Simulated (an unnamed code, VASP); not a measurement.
**Two plane-wave programs on Zn3SeS2**

```
Zn Se S
1.0
     3.91560   -0.00027    0.00000
    -1.95805    3.39234   -0.00020
     0.00003   -0.00111   19.22383
Zn Se S
6 2 4
Direct
  0.99976 0.00003 0.00518
  0.99990 0.99958 0.50519
  0.33495 0.66852 0.16675
  0.66518 0.33201 0.66676
  0.66793 0.33465 0.32849
  0.33232 0.66524 0.82851
  0.66672 0.33309 0.45739
  0.33298 0.66655 0.95739
  0.00159 0.00182 0.12765
  0.99849 0.99857 0.62766
  0.33460 0.66805 0.28952
  0.66557 0.33188 0.78952
```

Change from the starting cell: cell x1, atoms moved at random (sigma 0.15 Å) and cell strained at random (1.5 %), then relaxed without symmetry.

Alike in both runs: functional PBE; k mesh 6 × 6 × 1; occupations gaussian, width 0.1 eV; no spin polarisation.

The unnamed code relaxed the structure, and its values are those at the end. VASP's run is a single point on that final structure, the one shown.

|  | VASP | unnamed code |
| --- | --- | --- |
| version | VASP 6.6.1 | unnamed code |
| potentials or method | VASP PAW PBE potentials, release 64 (Zn, Se, S) | scalar-relativistic, plane waves, PAW |
| plane-wave cutoff (eV) | 520 | 420 |
| valence electrons in the cell | 108 | 128 |

|  | VASP | unnamed code | unnamed code less VASP |
| --- | --- | --- | --- |
| gap on the k mesh at the Fermi level (eV) | 1.44 | 1.44 | 0.000 |
| least direct gap on the mesh (eV) | 1.44 | 1.44 | 0.000 |
| pressure (GPa) | 0.1 | 0.0 | -0.17 |
| rms of the force components (eV/Å) | 0.005 | 0.005 | +0.0001 |

VASP's potentials hold 108 valence electrons a cell and the unnamed code's 128, so a difference there can come from the potentials and not from the codes.

Time and hardware:

|  | unnamed code | VASP |
| --- | --- | --- |
| wall time | 31 s | not given |
| run on | 4 threads | 1 core |
| processor | Intel Xeon 6975P-C (Granite Rapids) | Intel Xeon Platinum 8259CL (Skylake/Cascade Lake) |
| launch command | `dft run input.yaml --threads 4 --pin off --max-ram 8192MiB --backend cpu --events-out ev --progress --plain --runs-dir out` | `mpirun -np 1 vasp_std > vasp.out` |

Each run was timed once on a host shared with other jobs, which can slow it. The unnamed code's time covers its whole relaxation, of 6 steps. The unnamed code was a development build. These times show the scale of the cost.
